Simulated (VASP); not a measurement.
A run of VASP 6.6.1:

The input INCAR:

```
SYSTEM = SrCl2
ALGO = Normal
EDIFF = 1E-6
ENCUT = 500
GGA = PE
GGA_COMPAT = .False.
ISIF = 2
ISMEAR = 0
ISYM = 0
LASPH = .True.
LCHARG = .False.
LREAL = .False.
LWAVE = .False.
NBANDS = 19
NELM = 120
PREC = Accurate
SIGMA = 0.01
```

File KPOINTS:

```
k-points
0
Gamma
  2 5 2
  0 0 0
```

The input POSCAR:

```
SrCl2
1.0
    0.0000000000      3.4855000000      3.4855000000
    3.4855000000      0.0000000000      3.4855000000
    3.4855000000      3.4855000000      0.0000000000
Sr Cl
1 2
Direct
    0.0000000000      0.0000000000      0.0000000000
    0.2500000000      0.2500000000      0.2500000000
    0.7500000000      0.7500000000      0.7500000000
```

Potentials or basis: VASP PAW PBE potentials, release 64 (Sr_sv, Cl).

Launch:

```console
$ cat potpaw_PBE.64/Sr_sv/POTCAR potpaw_PBE.64/Cl/POTCAR > POTCAR
$ mpirun -np 1 vasp_std > vasp.out
```

Hardware: 1 thread of Intel Xeon 8259CL, with other jobs on the host.

**Question.** How long does it take, and how much memory?

**Answer.** Run time: 32 s on 1 thread of Intel Xeon 8259CL, on a shared host, peak memory 0.21 GiB. Counts: scf iterations 13, k points 12.
